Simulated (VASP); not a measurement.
Input of a VASP 6.6.1 run:

INCAR

```
SYSTEM = SiCl5
  PREC = Accurate
  ENCUT = 500
  EDIFF = 1E-6
  ISMEAR = 0
  SIGMA = 0.2
  LREAL = .False.
  LASPH = .True.
  NELM = 120
  ALGO = Normal
  ISIF = 2
  LWAVE = .False.
  LCHARG = .True.
  GGA = PE
  LELF = .True.
  LVHAR = .True.
  NBANDS = 28
  GGA_COMPAT = .False.
```

KPOINTS

```
Automatic mesh
0
Gamma
  3 3 3
  0 0 0
```

POSCAR

```
SiCl5
1.0
    6.1058877272      0.0000000000      0.0000000000
   -3.0529438636      5.2878538844      0.0000000000
    0.0000000000      0.0000000000      4.8598755525
Si Cl
1 5
Direct
    0.0000000000      0.0000000000      0.0000000000
    0.3333333333      0.6666666667      0.7325411373
    0.3333333333      0.6666666667      0.2674588627
    0.6666666667      0.3333333333      0.2674588627
    0.6666666667      0.3333333333      0.7325411373
    0.0000000000      0.0000000000      0.5000000000
```

Potentials or basis: VASP PAW PBE potentials, release 64 (Si, Cl).

Run with:

```sh
$ cat potpaw_PBE.64/Si/POTCAR potpaw_PBE.64/Cl/POTCAR > POTCAR
$ mpirun -np 1 vasp_std > vasp.out
```

Problem. Estimate the largest force.

Solution. 0.075 eV/Å.

Problem. What does it give for the band gap on the k mesh?

Solution. Zero (an odd number of electrons rules out a gap without spin polarisation).

Stress tensor (GPa, compression positive):
```
-0.12  0.00  0.00
 0.00 -0.12  0.00
 0.00  0.00 -0.25
```

Caveat: the k points lie up to 0.43 Å⁻¹ apart, too coarse for converged energies and pressures of a metal; an odd number of electrons without spin polarisation forces a metal; a magnetic or distorted state may lie lower.

Timing: the PBE single point behind this (6 atoms in its input) needed 30 s on one MPI rank of Intel Xeon 8481C. The host was shared with other jobs, which can slow a run.
